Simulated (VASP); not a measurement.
Write the native input for VASP 6.6.1 that does the following.

| Quantity | Value |
| --- | --- |
| Task | single point |
| Functional | PBE |
| Potentials or basis | VASP PAW PBE potentials, release 64 (Hf_pv, C) |
| Cutoff | 600 eV |
| k mesh | 5 × 5 × 4 |
| Occupations | gaussian, width 0.2 eV |
| Spin | no spin polarisation |
| Dipole correction | no |
| Further INCAR settings | ALGO = Normal; EDIFF = 1e-06; NBANDS = 21 |

The structure of HfC4 lies in POSCAR:

```
HfC4
1.0
    4.3183444791      0.0000000000      0.0000000000
   -2.1591722396      3.7397960212      0.0000000000
    0.0000000000      0.0000000000      3.3861397824
Hf C
1 4
Direct
    0.3333333333      0.6666666667      0.7798506988
    0.0000000000      0.0000000000      0.7798002042
    0.5572050201      0.4427949799      0.2798540757
    0.5572050201      0.1144100401      0.2798540757
    0.8855899599      0.4427949799      0.2798540757
```

The cell was generated, and may not be a known phase.

One way to write it, as run:

INCAR

```
SYSTEM = HfC4
  PREC = Accurate
  ENCUT = 600
  EDIFF = 1E-6
  ISMEAR = 0
  SIGMA = 0.2
  LREAL = .False.
  LASPH = .True.
  NELM = 120
  ALGO = Normal
  ISIF = 2
  LWAVE = .False.
  LCHARG = .True.
  GGA = PE
  LELF = .True.
  LVHAR = .True.
  NBANDS = 21
  GGA_COMPAT = .False.
```

KPOINTS

```
regular mesh
0
Gamma
  5 5 4
  0 0 0
```

Potentials or basis: VASP PAW PBE potentials, release 64 (Hf_pv, C).

Launch:

```bash
$ cat potpaw_PBE.64/Hf_pv/POTCAR potpaw_PBE.64/C/POTCAR > POTCAR
$ mpirun -np 1 vasp_std > vasp.out
```

It gave:

| Quantity | Value |
| --- | --- |
| Pressure | -0.6 GPa |
| Largest force | 0.275 eV/Å |
| Band gap on the k mesh | zero (bands 13 and 14 overlap by 0.26 eV) |

Caveat: the k points lie up to 0.46 Å⁻¹ apart; spin-orbit coupling is left out, which moves the levels of the heavy elements.

It took 32 s on 1 thread of Intel Xeon 8481C (shared host), peak memory 0.19 GiB.
